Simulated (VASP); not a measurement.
# GeCl5 (F-43m) in VASP: notebook, part 2 of 2

VASP 6.6.1.

## (4) Relaxation of cell and atoms, PBE

This run uses another cell than the first one, of 22.15 Å³/atom.

INCAR reads:

```
SYSTEM = GeCl5
  PREC = Accurate
  ENCUT = 600
  EDIFF = 1E-6
  ISMEAR = 0
  SIGMA = 0.1
  LREAL = .False.
  LASPH = .True.
  NELM = 100
  ALGO = Normal
  ISIF = 3
  LWAVE = .False.
  LCHARG = .False.
  GGA = PE
  IBRION = 2
  NSW = 100
  EDIFFG = -0.01
```

KPOINTS reads:

```
regular mesh
0
Gamma
  8 8 8
  0 0 0
```

POSCAR reads:

```
GeCl5
1.0
    0.0000000000      4.0501519719      4.0501519719
    4.0501519719      0.0000000000      4.0501519719
    4.0501519719      4.0501519719      0.0000000000
Ge Cl
1 5
Direct
    0.0000000000      0.0000000000      0.0000000000
    0.2500000000      0.2500000000      0.2500000000
    0.6252569623      0.6252569623      0.6252569623
    0.1242291130      0.6252569623      0.6252569623
    0.6252569623      0.6252569623      0.1242291130
    0.6252569623      0.1242291130      0.6252569623
```

Potentials or basis: VASP PAW PBE potentials, release 64 (Ge_d, Cl).

Command:

```sh
cat potpaw_PBE.64/Ge_d/POTCAR potpaw_PBE.64/Cl/POTCAR > POTCAR
mpirun -np 1 vasp_std > vasp.out
```

OUTCAR:

```text
SYSTEM = GeCl5
   PREC = Accurate
   ENCUT = 600
   EDIFF = 1E-6
   ISMEAR = 0
   LREAL = .False.
   LASPH = .True.
   NELM = 100
   ISIF = 3
   GGA = PE
   IBRION = 2
   NSW = 100
   EDIFFG = -0.01

 ion  position               nearest neighbor table
   1  0.000  0.000  0.000-
   2  0.250  0.250  0.250-
   3  0.625  0.625  0.625-
   4  0.124  0.625  0.625-
   5  0.625  0.625  0.124-
   6  0.625  0.124  0.625-

  LATTYP: Found a face centered cubic cell.
 ALAT       =     8.1003039438

  Lattice vectors:

 A1 = (   0.0000000000,   4.0501519719,   4.0501519719)
 A2 = (   4.0501519719,   0.0000000000,   4.0501519719)
 A3 = (   4.0501519719,   4.0501519719,   0.0000000000)

[... 267 lines left out ...]
  ---------------------------------------------------
  ext. energy  EPLUGINS =         0.00000000
  ---------------------------------------------------
  free energy    TOTEN  =       -10.73565825 eV

  energy without entropy =      -10.70301173  energy(sigma->0) =      -10.71933499

 E-fermi :   2.4969     XC(G=0):  -9.4720

 val. band max:        2.4670906747   @ k =  -0.3750   0.2500   0.1250
 cond. band min:       2.5081218998   @ k =   0.1250   0.0000   0.0000
 fundamental gap:      0.0410312251
 Fermi energy:         2.4968870781

 k-point     1 :       0.0000    0.0000    0.0000
  band No.  band energies     occupation
      1     -23.7348      2.00000
      2     -23.7348      2.00000
      3     -23.7344      2.00000
      4     -23.7344      2.00000
      5     -23.7344      2.00000
      6     -13.3318      2.00000
[... 757 lines left out ...]
     28       4.5001      0.00000
     29       4.6236      0.00000

 [... further k-points ...]

------------------------ aborting loop because EDIFF is reached ----------------------------------------

  FORCE on cell =-STRESS in cart. coord.  units (eV):
  Direction    XX          YY          ZZ          XY          YZ          ZX
  --------------------------------------------------------------------------------------
  -------------------------------------------------------------------------------------
  Total       -0.0148604     -0.0148604     -0.0148604      0.0000000      0.0000000     -0.0000000
  in kB       -0.1782130     -0.1782130     -0.1782130      0.0000000      0.0000000     -0.0000000
  external PRESSURE =      -0.1782130 kB  Pullay stress =       0.0000000 kB
[... 21 lines left out ...]
  FREE ENERGIE OF THE ION-ELECTRON SYSTEM (eV)
  ---------------------------------------------------
  free  energy   TOTEN  =       -10.7356582531 eV

  energy  without entropy=      -10.7030117346  energy(sigma->0) =      -10.71933499

 reached required accuracy - stopping structural energy minimisation
```

Wall time 3.5 min (1 thread of AMD EPYC 9R45 (Zen 5), shared host); peak memory 0.37 GiB.

Results:

| Item | Value |
| --- | --- |
| Free energy | -10.7357 eV |
| Relaxed volume | 22.27 Å³/atom |
| Relaxed cell | a = 5.738 Å, b = 5.738 Å, c = 5.738 Å, α = 60.00°, β = 60.00°, γ = 60.00° |
| Space group after relaxing (to 0.1 Å) | F-43m (No. 216) |
| Energy gained by relaxing | 0.1 meV/atom |
| Ionic steps | 3 |
| Pressure after relaxing | 0.0 GPa |
| Band gap on the k mesh | zero (an odd number of electrons rules out a gap without spin polarisation) |

Forces in eV/Å, atoms in the order of the input:
```
Ge   0.000  0.000  0.000
Cl   0.000  0.000  0.000
Cl   0.001  0.001  0.001
Cl   0.001 -0.001 -0.001
Cl  -0.001 -0.001  0.001
Cl  -0.001  0.001 -0.001
```

Step by step:
| step | energy change (eV) | largest force (eV/Å) | pressure (GPa) | volume (Å³) |
| --- | --- | --- | --- | --- |
| 1 | 0.0000 | 0.0401 | 0.16 | 132.88 |
| 2 | -0.0005 | 0.0154 | 0.07 | 133.29 |
| 3 | -0.0005 | 0.0023 | -0.02 | 133.60 |

Final structure:
```cif
data_structure
_symmetry_space_group_name_H-M 'P 1'
_symmetry_Int_Tables_number 1
_cell_length_a 5.7382
_cell_length_b 5.7382
_cell_length_c 5.7382
_cell_angle_alpha 60.000
_cell_angle_beta 60.000
_cell_angle_gamma 60.000
_cell_volume 133.60
loop_
_atom_site_label
_atom_site_type_symbol
_atom_site_fract_x
_atom_site_fract_y
_atom_site_fract_z
_atom_site_occupancy
Ge1 Ge 0.00000 0.00000 0.00000 1
Cl1 Cl 0.25000 0.25000 0.25000 1
Cl2 Cl 0.62502 0.62502 0.62502 1
Cl3 Cl 0.12494 0.62502 0.62502 1
Cl4 Cl 0.62502 0.62502 0.12494 1
Cl5 Cl 0.62502 0.12494 0.62502 1
```

Levels at points of the mesh, in eV from the Fermi level:
```
           k point  band 21  band 22  band 23  band 24  band 25  band 26  band 27  band 28
(0.00, 0.00, 0.00)    -0.23    -0.23    -0.23     0.24     0.24     0.24     2.16     2.16
(0.50, 0.00, 0.00)    -1.07    -0.47    -0.47    -0.21     0.36     0.36     1.54     2.13
(0.50, 0.50, 0.00)    -1.88    -0.63    -0.43    -0.43     0.20     0.20     1.54     1.92
```

Caveat: an odd number of electrons without spin polarisation forces a metal; a magnetic or distorted state may lie lower.

## (5) The runs side by side

```tsv
task	cell	k mesh	cutoff (eV)	gap on the mesh (eV)	pressure (GPa)	relaxed volume (Å³/atom)
single point	a = 5.736 Å, angles 60.0°, 6 atoms, atomic positions A	8 × 8 × 8	520	none	-0.1	-
relaxation of cell and atoms	relaxed from a = 6.368 Å, angles 60.0°, 6 atoms, atomic positions B	4 × 4 × 4	600	none	0.0	22.18
relaxation of cell and atoms	relaxed from a = 5.728 Å, angles 60.0°, 6 atoms, atomic positions C	8 × 8 × 8	600	none	0.0	22.27
```

Alike in all rows: level PBE; potentials or basis VASP PAW PBE potentials, release 64 (Ge_d, Cl); no spin polarisation; smearing gaussian 0.1 eV.

Caveats: an odd number of electrons without spin polarisation forces a metal; a magnetic or distorted state may lie lower; the volume moved by over 15 % at a fixed basis, so the end points are rough (at least some runs).

Total energies depend on the potentials used, so only differences within one code and one set of settings carry meaning.

The gap in the log of VASP goes by the Fermi energy; the results here count the filled bands.